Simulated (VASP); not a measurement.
Here is a VASP 6.6.1 calculation.

Contents of INCAR:

```
SYSTEM = P
PREC = Accurate ; ENCUT = 520
EDIFF = 1E-7 ; ISMEAR = 0
SIGMA = 0.1 ; LREAL = .FALSE.
LASPH = .TRUE. ; NELM = 150
ALGO = Normal ; ISIF = 2
LWAVE = .FALSE. ; LCHARG = .TRUE.
ISPIN = 2 ; MAGMOM = -0.07 -0.28 0.14 -0.03
LORBIT = 11 ; GGA = PS
LELF = .TRUE. ; LVHAR = .TRUE.
NBANDS = 22
```

File KPOINTS:

```
regular mesh
0
G
  8 8 6
  0 0 0
```

The input POSCAR:

```
P
1.0
    1.6141062751     -5.3534750391      0.0000000000
    1.6141062751      5.3534750391      0.0000000000
    0.0000000000      0.0000000000      4.4508823070
P
4
Direct
    0.9041431300      0.0958568700      0.5888151700
    0.0958568700      0.9041431300      0.4111848300
    0.5958568700      0.4041431300      0.0888151700
    0.4041431300      0.5958568700      0.9111848300
```

Potentials or basis: VASP PAW PBE potentials, release 64 (P).

Run with:

```bash
$ cat potpaw_PBE.64/P/POTCAR > POTCAR
$ mpirun -np 1 vasp_std > vasp.out
```

Task: Estimate the pressure.

Result: 4.5 GPa.

Task: Predict the net moment.

Result: 0.00 μB per cell.

Task: What does it give for the largest force?

Result: 0.841 eV/Å.

Forces on the atoms (eV/Å):
```
P    0.000  0.549 -0.637
P    0.000 -0.549  0.637
P    0.000 -0.549 -0.637
P    0.000  0.549  0.637
```

Caveat: the cell stands under pressure; the PAW data sets were made with another functional, which shifts forces and pressure a little.

Run time: the PBEsol single point behind this (4 atoms in its input) took 3.4 min of wall time on one MPI rank of Intel Xeon 6975P-C (Granite Rapids). The host was shared with other jobs, which can slow a run.
